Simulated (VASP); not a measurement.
# GaBiO2 (Immm) in VASP: single point with PBE

Aim: the single point of GaBiO2 with PBE.

Program: VASP 6.6.1. These are calculated values, not measurements. Logs are shortened: lines on timing, memory, paths and dates and some standing lists are left out, and cuts for length are marked.

**1. The cell of the first run**

The typed cell holds 4 atoms: a = 4.444 Å, b = 4.444 Å, c = 4.444 Å, α = 117.97°, β = 93.59°, γ = 117.93°.

The cell was generated, and may not be a known phase.

**2. Single point, PBE**

INCAR reads:

```
PREC = Accurate
ENCUT = 600
EDIFF = 1E-6
ISMEAR = 0
SIGMA = 0.15
LREAL = F
LASPH = T
NELM = 120
ALGO = Normal
ISIF = 2
LWAVE = F
LCHARG = F
GGA = PE
NBANDS = 28
GGA_COMPAT = F
```

KPOINTS reads:

```
Automatic mesh
0
Gamma
  4 4 4
```

POSCAR reads:

```
GaBiO2
1.0
   -2.2900864693      3.0424764443      2.2912085190
    2.2900864693     -3.0424764443      2.2912085190
    2.2900864693      3.0424764443     -2.2912085190
Ga Bi O
1 1 2
Direct
    0.0000000000      0.0000000000      0.0000000000
    0.5000000000      0.0000000000      0.5000000000
    0.0000000000      0.5000000000      0.5000000000
    0.5000000000      0.5000000000      0.0000000000
```

Potentials or basis: VASP PAW PBE potentials, release 64 (Ga_d, Bi_d, O).

Run with:

```sh
cat potpaw_PBE.64/Ga_d/POTCAR potpaw_PBE.64/Bi_d/POTCAR potpaw_PBE.64/O/POTCAR > POTCAR
mpirun -np 1 vasp_std > vasp.out
```

OUTCAR:

```text
PREC = Accurate
   ENCUT = 600
   EDIFF = 1E-6
   ISMEAR = 0
   LREAL = F
   LASPH = T
   NELM = 120
   ISIF = 2
   GGA = PE

 ion  position               nearest neighbor table
   1  0.000  0.000  0.000-   3 2.29   3 2.29   4 2.29   4 2.29   2 3.04   2 3.04   2 3.24   2 3.24
                             2 3.24   2 3.24
   2  0.500  0.000  0.500-   4 2.29   4 2.29   3 2.29   3 2.29   1 3.04   1 3.04   1 3.24   1 3.24
                             1 3.24   1 3.24
   3  0.000  0.500  0.500-   1 2.29   1 2.29   2 2.29   2 2.29
   4  0.500  0.500  0.000-   2 2.29   2 2.29   1 2.29   1 2.29

  LATTYP: Found a body centered orthorhombic cell.
 ALAT       =     4.5801729386
 B/A-ratio  =     1.0004899595
 C/A-ratio  =     1.3285421686

  Lattice vectors:

 A1 = (  -2.2900864693,  -3.0424764443,   2.2912085190)
 A2 = (   2.2900864693,  -3.0424764443,  -2.2912085190)
 A3 = (   2.2900864693,   3.0424764443,   2.2912085190)

Analysis of symmetry for initial positions (statically):
=====================================================================
 Subroutine PRICEL returns:
 Original cell was already a primitive cell.

 Routine SETGRP: Setting up the symmetry group for a
 body centered orthorhombic supercell.

 Subroutine GETGRP returns: Found  8 space group operations
 (whereof  8 operations were pure point group operations)
 out of a pool of  8 trial point group operations.

The static configuration has the point symmetry D_2h.

Analysis of symmetry for dynamics (positions and initial velocities):
=====================================================================
 Subroutine PRICEL returns:
 Original cell was already a primitive cell.

 Routine SETGRP: Setting up the symmetry group for a
 body centered orthorhombic supercell.

 Subroutine GETGRP returns: Found  8 space group operations
 (whereof  8 operations were pure point group operations)
 out of a pool of  8 trial point group operations.

The dynamic configuration has the point symmetry D_2h.

 Subroutine INISYM returns: Found  8 space group operations
 (whereof  8 operations are pure point group operations),
 and found     1 'primitive' translations

----------------------------------------------------------------------------------------

                                     Primitive cell

  volume of cell :      63.8563

  direct lattice vectors                    reciprocal lattice vectors
    -2.290086469  3.042476444  2.291208519     0.000000000  0.164339810  0.218225446
     2.290086469 -3.042476444  2.291208519     0.218332367  0.000000000  0.218225446
     2.290086469  3.042476444 -2.291208519     0.218332367  0.164339810  0.000000000

  length of vectors
     4.444186700  4.444186700  4.444186700     0.273184769  0.308692999  0.273270188

  position of ions in fractional coordinates (direct lattice)
     0.000000000  0.000000000  0.000000000
     0.500000000  0.000000000  0.500000000
     0.000000000  0.500000000  0.500000000
     0.500000000  0.500000000  0.000000000

  ion indices of the primitive-cell ions
   primitive index   ion index
                 1           1
                 2           2
                 3           3
                 4           4

----------------------------------------------------------------------------------------

 KPOINTS: Automatic mesh

Automatic generation of k-mesh.
 Grid dimensions read from file:
 generate k-points for:    4    4    4

 Generating k-lattice:

  Cartesian coordinates                     Fractional coordinates (reciprocal lattice)
     0.000000000  0.041084952  0.054556361     0.250000000  0.000000000  0.000000000
     0.054583092  0.000000000  0.054556361     0.000000000  0.250000000  0.000000000
     0.054583092  0.041084952  0.000000000     0.000000000  0.000000000  0.250000000

  Length of vectors
     0.068296192  0.077173250  0.068317547

  Shift w.r.t. Gamma in fractional coordinates (k-lattice)
     0.000000000  0.000000000  0.000000000

 Subroutine IBZKPT returns following result:
 ===========================================

 Found     18 irreducible k-points:

 Following reciprocal coordinates:
            Coordinates               Weight
  0.000000  0.000000  0.000000      1.000000
  0.250000  0.000000 -0.000000      4.000000
  0.500000  0.000000 -0.000000      2.000000
  0.000000  0.250000  0.000000      4.000000
  0.250000  0.250000  0.000000      8.000000
  0.500000  0.250000  0.000000      8.000000
[... 10 lines left out ...]
 -0.250000 -0.250000  0.250000      2.000000
  0.500000  0.500000  0.500000      1.000000
   k-points           NKPTS =     18   k-points in BZ     NKDIM =     18   number of bands    NBANDS=     28
   number of dos      NEDOS =    301   number of ions     NIONS =      4
   total plane-waves  NPLWV =  46656
   dimension x,y,z NGX =    36 NGY =   36 NGZ =   36
   dimension x,y,z NGXF=    72 NGYF=   72 NGZF=   72
   ions per type =               1   1   2
   NGX,Y,Z   is equivalent  to a cutoff of  13.47, 13.47, 13.47 a.u.
   NGXF,Y,Z  is equivalent  to a cutoff of  26.93, 26.93, 26.93 a.u.
 SYSTEM =  unknown system
   PREC   = accura    normal or accurate (medium, high low for compatibility)
   ISTART =      0    job   : 0-new  1-cont  2-samecut
   ICHARG =      2    charge: 1-file 2-atom 10-const
   ISPIN  =      1    spin polarized calculation?
   LNONCOLLINEAR =      F non collinear calculations
   LSORBIT =      F    spin-orbit coupling
   LASPH  =      T    aspherical Exc in radial PAW
   ENCUT  =  600.0 eV  44.10 Ry    6.64 a.u.   8.88  8.88  8.88*2*pi/ulx,y,z
   NELM   =    120;   NELMIN=  2; NELMDL= -5     # of ELM steps
   EDIFF  = 0.1E-05   stopping-criterion for ELM
   LREAL  =      F    real-space projection
   EDIFFG = 0.1E-04   stopping-criterion for IOM
   NSW    =      0    number of steps for IOM
   IBRION =     -1    ionic relax: 0-MD 1-quasi-New 2-CG
   NFREE  =      0    steps in history (QN), initial steepest desc. (CG)
   ISIF   =      2    stress and relaxation
   ISYM   =      2    0-nonsym 1-usesym 2-fastsym
   POTIM  = 0.5000    time-step for ionic-motion
   TEBEG  =    0.0;   TEEND  =   0.0 temperature during run
   PSTRESS=    0.0 pullay stress
   NELECT =      40.0000    total number of electrons
   NUPDOWN=      -1.0000    fix difference up-down
   EMIN   =  10.00;   EMAX   =-10.00  energy-range for DOS
   EFERMI =   0.00;   METHOD = LEGACY
   ISMEAR =     0;   SIGMA  =   0.15  broadening in eV -4-tet -1-fermi 0-gaus
   EFERMI_NEDOS =   21; number of points for ismear=-14 and -15
   IALGO  =     38    algorithm
   IMIX   =      4    mixing-type and parameters
     AMIX     =   0.40;   BMIX     =  1.00
     AMIX_MAG =   1.60;   BMIX_MAG =  1.00
  volume/ion in A,a.u.               =      15.96       107.73
  Fermi-wavevector in a.u.,A,eV,Ry     =   1.400749  2.647031 26.695953  1.962097
  Thomas-Fermi vector in A             =   2.523678
   LORBIT       =      0    0 simple, 1 ext, 2 COOP (PROOUT), +10 PAW based schemes
   GGA     = PE    functional components
   LHFCALC =     F    Hartree Fock is set to
   AEXX    =    0.0000 exact exchange contribution
   IVDW    =     0    specifies the selected vdW correction
   LEPSILON=     F    determine dielectric tensor
   LRPA    =     F    only Hartree local field effects (RPA)
 non-spin polarized calculation
 Gauss-broadening in eV      SIGMA  =   0.15
  energy-cutoff  :      600.00
  volume of cell :       63.86
 maximum number of plane-waves:      2144
   NGX = 17   NGY = 17   NGZ = 17

 number of electron      40.0000020 magnetization

 Free energy of the ion-electron system (eV)
  ---------------------------------------------------
  ext. energy  EPLUGINS =         0.00000000
  ---------------------------------------------------
  free energy    TOTEN  =       -19.51452866 eV

  energy without entropy =      -19.49580153  energy(sigma->0) =      -19.50516509

 E-fermi :   5.6931     XC(G=0): -10.7087

 val. band max:        5.6560899271   @ k =  -0.2500   0.5000   0.2500
 cond. band min:       5.7290119827   @ k =  -0.2500   0.5000   0.2500
 fundamental gap:      0.0729220556
 Fermi energy:         5.6931185909

 k-point     1 :       0.0000    0.0000    0.0000
  band No.  band energies     occupation
      1     -17.1066      2.00000
      2     -16.9049      2.00000
      3     -16.8909      2.00000
      4     -16.8111      2.00000
      5     -16.8106      2.00000
      6     -12.7811      2.00000
[... 20 lines left out ...]
     27      14.1601      0.00000
     28      14.3753      0.00000

 k-point     2 :       0.2500    0.0000   -0.0000
  band No.  band energies     occupation
      1     -17.0712      2.00000
      2     -16.8918      2.00000
      3     -16.8809      2.00000
      4     -16.8099      2.00000
      5     -16.8067      2.00000
      6     -12.5546      2.00000
[... 20 lines left out ...]
     27      14.6475      0.00000
     28      14.8351      0.00000

 k-point     3 :       0.5000    0.0000   -0.0000
  band No.  band energies     occupation
      1     -17.0465      2.00000
      2     -16.8930      2.00000
      3     -16.8445      2.00000
      4     -16.8086      2.00000
      5     -16.8026      2.00000
      6     -12.0991      2.00000
[... 20 lines left out ...]
     27      17.0138      0.00000
     28      17.8384      0.00000

 k-point     4 :       0.0000    0.2500    0.0000
  band No.  band energies     occupation
      1     -17.0172      2.00000
      2     -16.8952      2.00000
      3     -16.8659      2.00000
      4     -16.8148      2.00000
      5     -16.8045      2.00000
      6     -12.4744      2.00000
[... 392 lines left out ...]
     27      16.8568      0.00000
     28      18.1142      0.00000

 k-point    17 :      -0.2500   -0.2500    0.2500
  band No.  band energies     occupation
      1     -17.0465      2.00000
      2     -16.8925      2.00000
      3     -16.8464      2.00000
      4     -16.8088      2.00000
      5     -16.8032      2.00000
      6     -12.1732      2.00000
[... 20 lines left out ...]
     27      14.1773      0.00000
     28      16.0746      0.00000

 k-point    18 :       0.5000    0.5000    0.5000
  band No.  band energies     occupation
      1     -17.1282      2.00000
      2     -16.9269      2.00000
      3     -16.8836      2.00000
      4     -16.7966      2.00000
      5     -16.7962      2.00000
      6     -12.3361      2.00000
[... 20 lines left out ...]
     27      16.6810      0.00000
     28      17.2441      0.00000

------------------------ aborting loop because EDIFF is reached ----------------------------------------

  FORCE on cell =-STRESS in cart. coord.  units (eV):
  Direction    XX          YY          ZZ          XY          YZ          ZX
  --------------------------------------------------------------------------------------
  -------------------------------------------------------------------------------------
  Total        0.1268566      0.1228123      0.0960059      0.0000000      0.0000000      0.0000000
  in kB        3.1828786      3.0814047      2.4088222      0.0000000      0.0000000      0.0000000
  external PRESSURE =       2.8910352 kB  Pullay stress =       0.0000000 kB

 VOLUME and BASIS-vectors are now :
 -----------------------------------------------------------------------------
  energy-cutoff  :      600.00
  volume of cell :       63.86
      direct lattice vectors                 reciprocal lattice vectors
    -2.290086469  3.042476444  2.291208519     0.000000000  0.164339810  0.218225446
     2.290086469 -3.042476444  2.291208519     0.218332367  0.000000000  0.218225446
     2.290086469  3.042476444 -2.291208519     0.218332367  0.164339810  0.000000000

 POSITION                                       TOTAL-FORCE (eV/Angst)
 -----------------------------------------------------------------------------------
      0.00000      0.00000      0.00000         0.000000      0.000000      0.000000
      0.00000      3.04248      0.00000        -0.000000     -0.000000     -0.000000
      2.29009      0.00000      0.00000         0.000000      0.000000      0.000000
      0.00000      0.00000      2.29121         0.000000      0.000000      0.000000
 -----------------------------------------------------------------------------------
    total drift:                                0.000000      0.000000     -0.000000

  FREE ENERGIE OF THE ION-ELECTRON SYSTEM (eV)
  ---------------------------------------------------
  free  energy   TOTEN  =       -19.5145286567 eV

  energy  without entropy=      -19.4958015312  energy(sigma->0) =      -19.50516509
```

It took 27 s on 1 thread of Intel Xeon 8481C, shared host; peak memory 0.22 GiB.

Results:

| Quantity | Value |
| --- | --- |
| Free energy | -19.5145 eV |
| Pressure | 0.3 GPa |
| Band gap on the k mesh | zero (bands 20 and 21 overlap by 0.17 eV) |

Levels at points of the mesh, in eV from the Fermi level:
| k point | band 16 | band 17 | band 18 | band 19 | band 20 | band 21 | band 22 | band 23 | band 24 | band 25 |
| --- | --- | --- | --- | --- | --- | --- | --- | --- | --- | --- |
| (0.00, 0.00, 0.00) | -3.59 | -3.59 | -2.74 | -2.45 | -1.83 | -0.06 | 6.37 | 6.38 | 7.50 | 7.51 |
| (0.50, 0.00, 0.00) | -4.16 | -2.75 | -2.50 | -1.00 | -0.31 | 3.50 | 3.73 | 3.76 | 5.27 | 5.53 |
| (0.00, 0.50, 0.00) | -2.44 | -2.20 | -1.84 | -1.23 | 0.11 | 0.63 | 2.43 | 3.13 | 6.10 | 7.91 |
| (0.50, 0.50, 0.00) | -4.16 | -2.75 | -2.50 | -0.99 | -0.31 | 3.50 | 3.73 | 3.76 | 5.28 | 5.53 |
| (0.50, 0.50, 0.50) | -5.51 | -3.29 | -3.29 | -2.71 | -1.16 | 0.86 | 5.32 | 5.33 | 9.90 | 10.70 |

Caveat: the k points lie up to 0.43 Å⁻¹ apart; spin-orbit coupling is left out, which moves the levels of the heavy elements.

The gap in the log of VASP goes by the Fermi energy; the results here count the filled bands.